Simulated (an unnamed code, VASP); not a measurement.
## One calculation of GaAs, two programs

Contents of POSCAR:

```
GaAs
1.0
    0.0000000000      2.8455714065      2.8455714065
    2.8455714065      0.0000000000      2.8455714065
    2.8455714065      2.8455714065      0.0000000000
As Ga
1 1
Direct
    0.7500000000      0.7500000000      0.7500000000
    0.0000000000      0.0000000000      0.0000000000
```

INCAR.step1

```
SYSTEM = GaAs
ALGO = Normal ; EDIFF = 1E-5
ENCUT = 520 ; GGA = PE
ISIF = 2 ; ISMEAR = -1
LASPH = .TRUE. ; LCHARG = .FALSE.
LREAL = .FALSE. ; LWAVE = .TRUE.
NBANDS = 16 ; NELM = 60
PREC = Accurate ; SIGMA = 0.05
```

The input INCAR.step2:

```
SYSTEM = GaAs
AEXX = 1.0 ; AGGAC = 0.0
ALDAC = 0.0 ; ALGO = Normal
EDIFF = 1E-7 ; ENCUT = 520
GGA = PE ; ISIF = 2
ISMEAR = -1 ; ISTART = 1
LASPH = .TRUE. ; LCHARG = .FALSE.
LHFCALC = .TRUE. ; LREAL = .FALSE.
LWAVE = .FALSE. ; NBANDS = 16
NELM = 60 ; PREC = Accurate
PRECFOCK = Normal ; SIGMA = 0.05
```

The input KPOINTS:

```
k-points
0
G
  4 4 4
  0 0 0
```

File input.yaml:

```yaml
crystal:
  lattice:
    - [0.0, 2.8455714065, 2.8455714065]
    - [2.8455714065, 0.0, 2.8455714065]
    - [2.8455714065, 2.8455714065, 0.0]
  atoms:
    - { symbol: As, position: [0.75, 0.75, 0.75] }
    - { symbol: Ga, position: [0.0, 0.0, 0.0] }
hamiltonian:
  xc: hf
  pseudopotentials: { kind: paw }
kpoints:
  mp_grid: { grid: [4, 4, 4] }
scf:
  occupations: { method: fermi_dirac, width: 0.05 }
output:
  forces: true
  stress: true
  eigenvalues: true
  write_density: true
  write_potential: true
  elf: true
  volumetric_format: npy
```

Alike in both runs: task single point; functional HF; k mesh 4 × 4 × 4; occupations fermi-dirac, width 0.05 eV; no spin polarisation.

|  | VASP | unnamed code |
| --- | --- | --- |
| version | VASP 6.6.1 | unnamed code |
| potentials or method | VASP PAW PBE potentials, release 64 (As, Ga_d) | unnamed-code PAW |
| plane-wave cutoff (eV) | 520 | 420 |
| valence electrons in the cell | 18 | 28 |

```csv
,VASP,unnamed code,unnamed code less VASP
gap on the k mesh at the Fermi level (eV),7.50,7.28,-0.224
least direct gap on the mesh (eV),7.68,7.51,-0.174
pressure (GPa),1.7,3.1,+1.49
```

VASP's potentials were made for PBE, not for HF. VASP's potentials hold 18 valence electrons a cell and the unnamed code's 28, so a difference there can come from the potentials and not from the codes.

The k mesh is coarse, so the values compare programs but aren't converged.

Time and hardware:

|  | VASP | unnamed code |
| --- | --- | --- |
| wall time | not given | 11 s |
| run on | 1 core | 2 threads |
| processor | Intel Xeon Platinum 8259CL (Skylake/Cascade Lake) | Arm Neoverse V2 |
| launch command | `mpirun -np 1 vasp_std > vasp.out` | `dft run input.yaml --threads 2 --pin off --max-ram 5632MiB --backend cpu --events-out ev --progress --plain --runs-dir out` |

Each time is that of a single run on a shared host, so it is rough. A run may also have computed things that aren't shown. The unnamed code was a development build.
